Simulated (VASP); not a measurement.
CdI2:

```
CELL_PARAMETERS angstrom
4.22577 0.00000 0.00000
-2.11289 3.67802 0.00000
0.00000 0.00000 6.89503
ATOMIC_POSITIONS crystal
Cd 0.00000 0.00000 0.00000
I 0.33333 0.66667 0.24997
I 0.66667 0.33333 0.75003
```

This cell differs from its parent crystal: uniaxial x strain -0.5%.

Base run:

- Program: VASP 6.6.1
- Functional: r2SCAN
- Potentials or basis: VASP PAW PBE potentials, release 64 (Cd, I)
- Cutoff: 550 eV
- k mesh: 12 × 12 × 4
- Occupations: gaussian, width 0.01 eV
- Spin: no spin polarisation

Its results: band gap on the k mesh 2.77 eV (least direct gap 3.13 eV); pressure 1.1 GPa; largest force 0.020 eV/Å.

**Question.** The run is repeated on the same cell with these changes: functional from r2SCAN to PBE; cutoff from 550 eV to 500 eV; occupations from gaussian, width 0.01 eV to fermi-dirac, width 0.02 eV. What comes out?

**Answer.** Band gap on the k mesh 2.33 eV (least direct gap 2.61 eV); pressure 1.8 GPa; largest force 0.092 eV/Å.

Caveats: spin-orbit coupling is left out, which moves the levels of the heavy elements; the PAW data sets were made with another functional, which shifts forces and pressure a little (at least some runs); this functional lacks dispersion, which binds layers or chains, so the pressure and a relaxed spacing across them are unreliable (at least some runs).

A k mesh can miss the band edges.

Wall-clock times with 3 atoms in the input: PBE single point, 3.7 min; r2SCAN single point, 16 min. They ran on one MPI rank of Intel Xeon Platinum 8488C (Sapphire Rapids). Launch command: `mpirun -np 1 vasp_std > vasp.out`. The times give a sense of scale, and aren't a controlled comparison. The hosts were shared with other jobs, which can slow a run.
